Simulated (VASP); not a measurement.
# Sn (P6_3/mmc) in VASP: further runs

Sn is run at these levels: PBEsol; tasks: single point.

Program: VASP 6.6.1. These are calculated values, not measurements. Logs are shortened: lines on timing, memory, paths and dates and some standing lists are left out, and cuts for length are marked.

## Step 1: The cell of the first run

It takes space group P6_3/mmc (No. 194, hexagonal). The conventional cell has a = 3.307 Å, b = 3.307 Å, c = 5.573 Å, α = 90.00°, β = 90.00°, γ = 120.00°. Sn (site symmetry -6m2) has 12 Sn at 3.31 to 3.38 Å within 4.3 Å.

This isn't the form of Sn at room conditions, which is tetragonal (white tin).

## Step 2: Single point, PBEsol

The input, INCAR:

```
SYSTEM = Sn
PREC = Accurate
ENCUT = 500
EDIFF = 1E-6
ISMEAR = -1
SIGMA = 0.05
LREAL = .FALSE.
LASPH = .TRUE.
NELM = 120
ALGO = Normal
ISIF = 2
LWAVE = .FALSE.
LCHARG = .FALSE.
GGA = PS
NBANDS = 21
GGA_COMPAT = .FALSE.
```

The input, KPOINTS:

```
Automatic mesh
0
G
  8 8 4
  0 0 0
```

The input, POSCAR:

```
Sn
1.0
    3.3065701827      0.0000000000      0.0000000000
   -1.6532850914      2.8635737776      0.0000000000
    0.0000000000      0.0000000000      5.5725591873
Sn
2
Direct
    0.3333333333      0.6666666667      0.2500000000
    0.6666666667      0.3333333333      0.7500000000
```

Potentials or basis: VASP PAW PBE potentials, release 64 (Sn_d).

Command:

```
> cat potpaw_PBE.64/Sn_d/POTCAR > POTCAR
> mpirun -np 1 vasp_std > vasp.out
```

OUTCAR:

```text
SYSTEM = Sn
   PREC = Accurate
   ENCUT = 500
   EDIFF = 1E-6
   ISMEAR = -1
   LREAL = .FALSE.
   LASPH = .TRUE.
   NELM = 120
   ISIF = 2
   GGA = PS

 ion  position               nearest neighbor table
   1  0.333  0.667  0.250-   2 3.38   2 3.38   2 3.38   2 3.38   2 3.38   2 3.38
   2  0.667  0.333  0.750-   1 3.38   1 3.38   1 3.38   1 3.38   1 3.38   1 3.38

  LATTYP: Found a hexagonal cell.
 ALAT       =     3.3065701827
 C/A-ratio  =     1.6852989289

  Lattice vectors:

 A1 = (   3.3065701827,   0.0000000000,   0.0000000000)
 A2 = (  -1.6532850914,   2.8635737776,   0.0000000000)
 A3 = (   0.0000000000,   0.0000000000,   5.5725591873)

Analysis of symmetry for initial positions (statically):
=====================================================================
 Subroutine PRICEL returns:
 Original cell was already a primitive cell.

 Routine SETGRP: Setting up the symmetry group for a
 hexagonal supercell.

 Subroutine GETGRP returns: Found 24 space group operations
 (whereof 12 operations were pure point group operations)
 out of a pool of 24 trial point group operations.

The static configuration has the point symmetry D_3d.
 The point group associated with its full space group is D_6h.

Analysis of symmetry for dynamics (positions and initial velocities):
=====================================================================
 Subroutine PRICEL returns:
 Original cell was already a primitive cell.

 Routine SETGRP: Setting up the symmetry group for a
 hexagonal supercell.

 Subroutine GETGRP returns: Found 24 space group operations
 (whereof 12 operations were pure point group operations)
 out of a pool of 24 trial point group operations.

The dynamic configuration has the point symmetry D_3d.
 The point group associated with its full space group is D_6h.

 Subroutine INISYM returns: Found 24 space group operations
 (whereof 12 operations are pure point group operations),
 and found     1 'primitive' translations

----------------------------------------------------------------------------------------

                                     Primitive cell

  volume of cell :      52.7644

  direct lattice vectors                    reciprocal lattice vectors
     3.306570183  0.000000000  0.000000000     0.302428179  0.174606991  0.000000000
    -1.653285091  2.863573778  0.000000000     0.000000000  0.349213981  0.000000000
     0.000000000  0.000000000  5.572559187     0.000000000  0.000000000  0.179450763

  length of vectors
     3.306570183  3.306570183  5.572559187     0.349213981  0.349213981  0.179450763

  position of ions in fractional coordinates (direct lattice)
     0.333333333  0.666666667  0.250000000
     0.666666667  0.333333333  0.750000000

  ion indices of the primitive-cell ions
   primitive index   ion index
                 1           1
                 2           2

----------------------------------------------------------------------------------------

 KPOINTS: Automatic mesh

Automatic generation of k-mesh.
 Grid dimensions read from file:
 generate k-points for:    8    8    4

 Generating k-lattice:

  Cartesian coordinates                     Fractional coordinates (reciprocal lattice)
     0.037803522  0.021825874  0.000000000     0.125000000 -0.000000000  0.000000000
     0.000000000  0.043651748  0.000000000     0.000000000  0.125000000  0.000000000
     0.000000000  0.000000000  0.044862691     0.000000000  0.000000000  0.250000000

  Length of vectors
     0.043651748  0.043651748  0.044862691

  Shift w.r.t. Gamma in fractional coordinates (k-lattice)
     0.000000000  0.000000000  0.000000000

 Subroutine IBZKPT returns following result:
 ===========================================

 Found     30 irreducible k-points:

 Following reciprocal coordinates:
            Coordinates               Weight
  0.000000  0.000000  0.000000      1.000000
  0.125000  0.000000  0.000000      6.000000
  0.250000  0.000000  0.000000      6.000000
  0.375000 -0.000000  0.000000      6.000000
  0.500000  0.000000  0.000000      3.000000
  0.125000  0.125000  0.000000      6.000000
[... 16 lines left out ...]
  0.250000  0.000000  0.500000      6.000000
  0.375000 -0.000000  0.500000      6.000000
 [... further k-points ...]
   k-points           NKPTS =     30   k-points in BZ     NKDIM =     30   number of bands    NBANDS=     21
   number of dos      NEDOS =    301   number of ions     NIONS =      2
   total plane-waves  NPLWV =  24192
   dimension x,y,z NGX =    24 NGY =   24 NGZ =   42
   dimension x,y,z NGXF=    48 NGYF=   48 NGZF=   84
   ions per type =               2
   NGX,Y,Z   is equivalent  to a cutoff of  12.07, 12.07, 12.53 a.u.
   NGXF,Y,Z  is equivalent  to a cutoff of  24.13, 24.13, 25.06 a.u.
 SYSTEM =  Sn
   PREC   = accura    normal or accurate (medium, high low for compatibility)
   ISTART =      0    job   : 0-new  1-cont  2-samecut
   ICHARG =      2    charge: 1-file 2-atom 10-const
   ISPIN  =      1    spin polarized calculation?
   LNONCOLLINEAR =      F non collinear calculations
   LSORBIT =      F    spin-orbit coupling
   LASPH  =      T    aspherical Exc in radial PAW
   ENCUT  =  500.0 eV  36.75 Ry    6.06 a.u.   6.03  6.03 10.16*2*pi/ulx,y,z
   NELM   =    120;   NELMIN=  2; NELMDL= -5     # of ELM steps
   EDIFF  = 0.1E-05   stopping-criterion for ELM
   LREAL  =      F    real-space projection
   EDIFFG = 0.1E-04   stopping-criterion for IOM
   NSW    =      0    number of steps for IOM
   IBRION =     -1    ionic relax: 0-MD 1-quasi-New 2-CG
   NFREE  =      0    steps in history (QN), initial steepest desc. (CG)
   ISIF   =      2    stress and relaxation
   ISYM   =      2    0-nonsym 1-usesym 2-fastsym
   POTIM  = 0.5000    time-step for ionic-motion
   TEBEG  =    0.0;   TEEND  =   0.0 temperature during run
   PSTRESS=    0.0 pullay stress
   NELECT =      28.0000    total number of electrons
   NUPDOWN=      -1.0000    fix difference up-down
   EMIN   =  10.00;   EMAX   =-10.00  energy-range for DOS
   EFERMI =   0.00;   METHOD = LEGACY
   ISMEAR =    -1;   SIGMA  =   0.05  broadening in eV -4-tet -1-fermi 0-gaus
   EFERMI_NEDOS =   21; number of points for ismear=-14 and -15
   IALGO  =     38    algorithm
   IMIX   =      4    mixing-type and parameters
     AMIX     =   0.40;   BMIX     =  1.00
     AMIX_MAG =   1.60;   BMIX_MAG =  1.00
  volume/ion in A,a.u.               =      26.38       178.04
  Fermi-wavevector in a.u.,A,eV,Ry     =   1.325401  2.504644 23.901182  1.756687
  Thomas-Fermi vector in A             =   2.454864
   LORBIT       =      0    0 simple, 1 ext, 2 COOP (PROOUT), +10 PAW based schemes
   GGA     = PS    functional components
   LHFCALC =     F    Hartree Fock is set to
   AEXX    =    0.0000 exact exchange contribution
   IVDW    =     0    specifies the selected vdW correction
   LEPSILON=     F    determine dielectric tensor
   LRPA    =     F    only Hartree local field effects (RPA)
 non-spin polarized calculation
  energy-cutoff  :      500.00
  volume of cell :       52.76
 maximum number of plane-waves:      1358
   NGX = 13   NGY = 13   NGZ = 21

 number of electron      28.0000018 magnetization

 Free energy of the ion-electron system (eV)
  ---------------------------------------------------
  ext. energy  EPLUGINS =         0.00000000
  ---------------------------------------------------
  free energy    TOTEN  =        -8.50620275 eV

  energy without entropy =       -8.50098750  energy(sigma->0) =       -8.50359513

 E-fermi :   8.4345     XC(G=0): -10.6451

 val. band max:        8.2952249003   @ k =   0.2500   0.0000   0.0000
 cond. band min:       8.4554259967   @ k =   0.3750   0.2500   0.0000
 fundamental gap:      0.1602010965
 Fermi energy:         8.4344719124

 k-point     1 :       0.0000    0.0000    0.0000
  band No.  band energies     occupation
      1     -13.1529      2.00000
      2     -13.1447      2.00000
      3     -13.1291      2.00000
      4     -13.1291      2.00000
      5     -13.1185      2.00000
      6     -13.1185      2.00000
[... 13 lines left out ...]
     20      18.3627      0.00000
     21      20.0467      0.00000

 k-point     2 :       0.1250    0.0000    0.0000
  band No.  band energies     occupation
      1     -13.1588      2.00000
      2     -13.1357      2.00000
      3     -13.1239      2.00000
      4     -13.1045      2.00000
      5     -13.1045      2.00000
      6     -13.0944      2.00000
[... 13 lines left out ...]
     20      18.9602      0.00000
     21      19.4538      0.00000

 k-point     3 :       0.2500    0.0000    0.0000
  band No.  band energies     occupation
      1     -13.1890      2.00000
      2     -13.1335      2.00000
      3     -13.1126      2.00000
      4     -13.0985      2.00000
      5     -13.0956      2.00000
      6     -13.0494      2.00000
[... 13 lines left out ...]
     20      17.8177      0.00000
     21      19.4957      0.00000

 k-point     4 :       0.3750   -0.0000    0.0000
  band No.  band energies     occupation
      1     -13.2178      2.00000
      2     -13.1470      2.00000
      3     -13.1466      2.00000
      4     -13.1115      2.00000
      5     -13.0598      2.00000
      6     -13.0557      2.00000
[... 13 lines left out ...]
     20      17.4286      0.00000
     21      19.1049      0.00000

 k-point     5 :       0.5000    0.0000    0.0000
  band No.  band energies     occupation
      1     -13.2294      2.00000
      2     -13.1614      2.00000
      3     -13.1531      2.00000
      4     -13.1177      2.00000
      5     -13.0664      2.00000
      6     -13.0437      2.00000
[... 13 lines left out ...]
     20      17.2104      0.00000
     21      18.9676      0.00000
[... 382 lines left out ...]
     20      18.6326      0.00000
     21      19.9667      0.00000

 k-point    22 :       0.1250    0.0000    0.5000
  band No.  band energies     occupation
      1     -13.1502      2.00000
      2     -13.1502      2.00000
      3     -13.1263      2.00000
      4     -13.1263      2.00000
      5     -13.1111      2.00000
      6     -13.1111      2.00000
[... 13 lines left out ...]
     20      17.2633      0.00000
     21      21.2867      0.00000

 k-point    23 :       0.2500    0.0000    0.5000
  band No.  band energies     occupation
      1     -13.1694      2.00000
      2     -13.1694      2.00000
      3     -13.1168      2.00000
      4     -13.1168      2.00000
      5     -13.0635      2.00000
      6     -13.0635      2.00000
[... 13 lines left out ...]
     20      16.0785      0.00000
     21      20.1509      0.00000

 k-point    24 :       0.3750   -0.0000    0.5000
  band No.  band energies     occupation
      1     -13.1878      2.00000
      2     -13.1878      2.00000
      3     -13.1361      2.00000
      4     -13.1361      2.00000
      5     -13.0476      2.00000
      6     -13.0476      2.00000
[... 13 lines left out ...]
     20      15.4305      0.00000
     21      17.4366      0.00000

 [... further k-points ...]

------------------------ aborting loop because EDIFF is reached ----------------------------------------

  FORCE on cell =-STRESS in cart. coord.  units (eV):
  Direction    XX          YY          ZZ          XY          YZ          ZX
  --------------------------------------------------------------------------------------
  -------------------------------------------------------------------------------------
  Total       -0.1971854     -0.1971854     -0.1840371      0.0000000      0.0000000      0.0000000
  in kB       -5.9874862     -5.9874862     -5.5882410      0.0000000      0.0000000      0.0000000
  external PRESSURE =      -5.8544045 kB  Pullay stress =       0.0000000 kB

 VOLUME and BASIS-vectors are now :
 -----------------------------------------------------------------------------
  energy-cutoff  :      500.00
  volume of cell :       52.76
      direct lattice vectors                 reciprocal lattice vectors
     3.306570183  0.000000000  0.000000000     0.302428179  0.174606991  0.000000000
    -1.653285091  2.863573778  0.000000000     0.000000000  0.349213981  0.000000000
     0.000000000  0.000000000  5.572559187     0.000000000  0.000000000  0.179450763

 POSITION                                       TOTAL-FORCE (eV/Angst)
 -----------------------------------------------------------------------------------
     -0.00000      1.90905      1.39314         0.000000     -0.000000      0.000000
      1.65329      0.95452      4.17942        -0.000000      0.000000      0.000000
 -----------------------------------------------------------------------------------
    total drift:                               -0.000000      0.000000      0.000000

  FREE ENERGIE OF THE ION-ELECTRON SYSTEM (eV)
  ---------------------------------------------------
  free  energy   TOTEN  =        -8.5062027542 eV

  energy  without entropy=       -8.5009875004  energy(sigma->0) =       -8.50359513
```

Run time: 19 s. Hardware: 1 thread of Intel Xeon (Emerald Rapids), shared host; peak memory 0.17 GiB.

What came out:

* Free energy: -8.5062 eV
* Pressure: -0.6 GPa
* Band gap on the k mesh: zero (bands 14 and 15 overlap by 8.09 eV)

Levels at points of the mesh, in eV from the Fermi level:
```
           k point  band 12  band 13  band 14  band 15  band 16  band 17
(0.00, 0.00, 0.00)    -7.28    -4.97     6.18     6.18     7.33     7.88
(0.50, 0.00, 0.00)    -6.10    -2.64    -1.85    -0.93     1.10     2.26
(0.00, 0.00, 0.50)   -10.21     0.48     0.48     7.06     7.06     7.06
(0.50, 0.00, 0.50)    -6.12    -4.32    -4.32     3.58     3.58     3.58
```

Caveat: the PAW data sets were made with another functional, which shifts forces and pressure a little; spin-orbit coupling is left out, which moves the levels of the heavy elements.

## Step 3: Single point, PBEsol

This run uses another cell than the first one, of 26.12 Å³/atom.

The input, INCAR:

```
PREC = Accurate
ENCUT = 500
EDIFF = 1E-6
ISMEAR = -1
SIGMA = 0.05
LREAL = False
LASPH = True
NELM = 120
ALGO = Normal
ISIF = 2
LWAVE = False
LCHARG = False
GGA = PS
NBANDS = 21
GGA_COMPAT = False
```

The input, KPOINTS:

```
regular mesh
0
Gamma
  8 8 4
```

The input, POSCAR:

```
Sn
1.0
    3.2956211947      0.0000000000      0.0000000000
   -1.6478105973      2.8540916758      0.0000000000
    0.0000000000      0.0000000000      5.5541068695
Sn
2
Direct
    0.3333333333      0.6666666667      0.2500000000
    0.6666666667      0.3333333333      0.7500000000
```

Potentials or basis: VASP PAW PBE potentials, release 64 (Sn_d).

Command:

```
> cat potpaw_PBE.64/Sn_d/POTCAR > POTCAR
> mpirun -np 1 vasp_std > vasp.out
```

Run time: 13 s. Hardware: 1 thread of Intel Xeon 8481C, shared host; peak memory 0.17 GiB.

The run converged. Its results:

```
Free energy            : -8.5071 eV
Pressure               : 0.0 GPa
Band gap on the k mesh : zero (bands 14 and 15 overlap by 8.18 eV)
```

Levels at points of the mesh, in eV from the Fermi level:
| k point | band 11 | band 12 | band 13 | band 14 | band 15 | band 16 | band 17 | band 18 |
| --- | --- | --- | --- | --- | --- | --- | --- | --- |
| (0.00, 0.00, 0.00) | -11.54 | -7.29 | -5.02 | 6.24 | 6.24 | 7.41 | 7.97 | 7.97 |
| (0.50, 0.00, 0.00) | -7.20 | -6.13 | -2.62 | -1.87 | -0.94 | 1.09 | 2.28 | 5.89 |
| (0.00, 0.00, 0.50) | -10.27 | -10.27 | 0.49 | 0.49 | 7.13 | 7.13 | 7.13 | 7.13 |
| (0.50, 0.00, 0.50) | -6.12 | -6.12 | -4.36 | -4.36 | 3.61 | 3.61 | 3.62 | 3.62 |

Caveat: the PAW data sets were made with another functional, which shifts forces and pressure a little; spin-orbit coupling is left out, which moves the levels of the heavy elements.

The gap in the log of VASP goes by the Fermi energy; the results here count the filled bands.